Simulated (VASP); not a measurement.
Input of a VASP 6.6.1 run:

File INCAR:

```
ALGO = Normal ; EDIFF = 1E-6
ENCUT = 520 ; GGA = PE
ISIF = 2 ; ISMEAR = 0
LASPH = True ; LCHARG = False
LREAL = False ; LWAVE = False
NBANDS = 26 ; NELM = 80
PREC = Accurate ; SIGMA = 0.1
```

The input KPOINTS:

```
k-points
0
Gamma
  3 3 6
```

POSCAR

```
Mg2BiN3
1.0
    5.8174819100      0.0000000000      0.0000000000
   -2.9087409500      5.0380871200      0.0000000000
    0.0000000000      0.0000000000      3.2031350500
Mg Bi N
2 1 3
Direct
    0.3333333300      0.6666666700      0.0000000000
    0.6666666700      0.3333333300      0.0000000000
    0.0000000000      0.0000000000      0.0000000000
    0.5000000000      0.0000000000      0.5000000000
    0.5000000000      0.5000000000      0.5000000000
    0.0000000000      0.5000000000      0.5000000000
```

Potentials or basis: VASP PAW PBE potentials, release 64 (Mg, Bi_d, N).

Command:

```bash
$ cat potpaw_PBE.64/Mg/POTCAR potpaw_PBE.64/Bi_d/POTCAR potpaw_PBE.64/N/POTCAR > POTCAR
$ mpirun -np 1 vasp_std > vasp.out
```

Q: Predict the band gap on the k mesh.

A: Zero (bands 17 and 18 overlap by 0.52 eV).

Q: What does it give for the pressure?

A: -13.6 GPa.

Stress tensor (GPa, compression positive):
```
-12.73   0.00   0.00
  0.00 -12.73   0.00
  0.00   0.00 -15.38
```

Caveat: the k points lie up to 0.42 Å⁻¹ apart, too coarse for converged energies and pressures of a metal; spin-orbit coupling is left out, which moves the levels of the heavy elements.

The PBE single point behind this (6 atoms in its input) took 18 s on one MPI rank of Intel Xeon 8481C. The host was shared with other jobs, which can slow a run.
